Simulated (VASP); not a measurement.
Here is a VASP 6.6.1 calculation.

INCAR

```
ALGO = Normal ; EDIFF = 1E-6
ENCUT = 410 ; GGA = PE
GGA_COMPAT = False ; ISIF = 2
ISMEAR = 0 ; LASPH = True
LCHARG = True ; LELF = True
LREAL = False ; LVHAR = True
LWAVE = False ; NBANDS = 56
NELM = 120 ; PREC = Accurate
SIGMA = 0.03
```

KPOINTS

```
k-points
0
Gamma
  6 6 4
```

The input POSCAR:

```
GaGe2P
1.0
    3.8937583000      0.0000000000      0.0000000000
    0.0000000000      5.5066058200      0.0000000000
    0.0000000000      0.0000000000      8.0583727156
Ge Ga P
4 2 2
Direct
    0.0000000000     -0.0184542260      0.0036964674
    0.5000000000      0.2449728807     -0.0015683518
    0.5000000000      0.4815457740      0.2584708124
    0.0000000000      0.7449728807      0.2637356316
    0.0000000000      0.0125835977      0.5095173323
    0.5000000000      0.5125835977      0.7526499475
    0.5000000000      0.2608977476      0.5109138905
    0.0000000000      0.7608977476      0.7512533893
```

Potentials or basis: VASP PAW PBE potentials, release 64 (Ge_d, Ga_d, P).

Command:

```sh
$ cat potpaw_PBE.64/Ge_d/POTCAR potpaw_PBE.64/Ga_d/POTCAR potpaw_PBE.64/P/POTCAR > POTCAR
$ mpirun -np 1 vasp_std > vasp.out
```

(1) Predict the largest force.

(2) What does it give for the band gap on the k mesh?

(3) Predict the pressure.

Results:

(1) 0.012 eV/Å.

(2) 0.35 eV (least direct gap 0.50 eV).

(3) 2.2 GPa.

Caveat: semilocal functionals underestimate gaps, and a narrow one can read as zero.

Timing: the PBE single point behind this (8 atoms in its input) took 13 min of wall time on one MPI rank of Intel Xeon 8259CL. The host was shared with other jobs, which can slow a run.
